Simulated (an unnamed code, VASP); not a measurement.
# Two plane-wave programs on Cr

```
CELL_PARAMETERS angstrom
2.71400 -0.01357 0.00000
-1.36875 2.35718 0.00000
0.00000 0.00000 4.41000
ATOMIC_POSITIONS crystal
Cr 0.66667 0.33333 0.75000
Cr 0.33333 0.66667 0.25000
```

Alike in both runs: task single point; functional PBEsol; k mesh 9 × 9 × 5; occupations fermi-dirac, width 0.05 eV; collinear spin.

|  | VASP | unnamed code |
| --- | --- | --- |
| version | VASP 6.6.1 | unnamed code |
| potentials or method | VASP PAW PBE potentials, release 64 (Cr_pv) | unnamed-code PAW |
| plane-wave cutoff (eV) | 520 | 420 |
| valence electrons in the cell | 24 | 28 |

VASP gave:

```
gap on the k mesh at the Fermi level (eV)                     : none
rms of the force components (eV/Å)                            : 0.013
net moment per atom (μB)                                      : 0.80
size of the moment on the site where the two differ most (μB) : 0.74
```

Task: Which values does the unnamed code return?

Result: gap on the k mesh at the Fermi level (eV): none; rms of the force components (eV/Å): 0.013; net moment per atom (μB): 0.75; size of the moment on the site where the two differ most (μB): 0.69.

VASP's potentials were made for PBE, not for PBEsol. Site moments also hang on the region over which each program counts them. Atom by atom the forces differ by 0.000 eV/Å (rms over components). A gap of «none» marks a metal or a gap that the smearing closes. VASP's potentials hold 24 valence electrons a cell and the unnamed code's 28, so a difference there can come from the potentials and not from the codes.

Noted on the unnamed code's run: the cell as given lies far from equilibrium.

Run times:

- unnamed code: 23 s of wall time on 2 threads of an Arm Neoverse V1, started by `dft run input.yaml --threads 2 --pin off --max-ram 5632MiB --backend cpu --events-out ev --progress --plain --runs-dir out`.

Each time is that of a single run on a host shared with other jobs, which can slow it. A run may also have computed things that aren't shown. The unnamed code was a development build. These times show the scale of the cost.
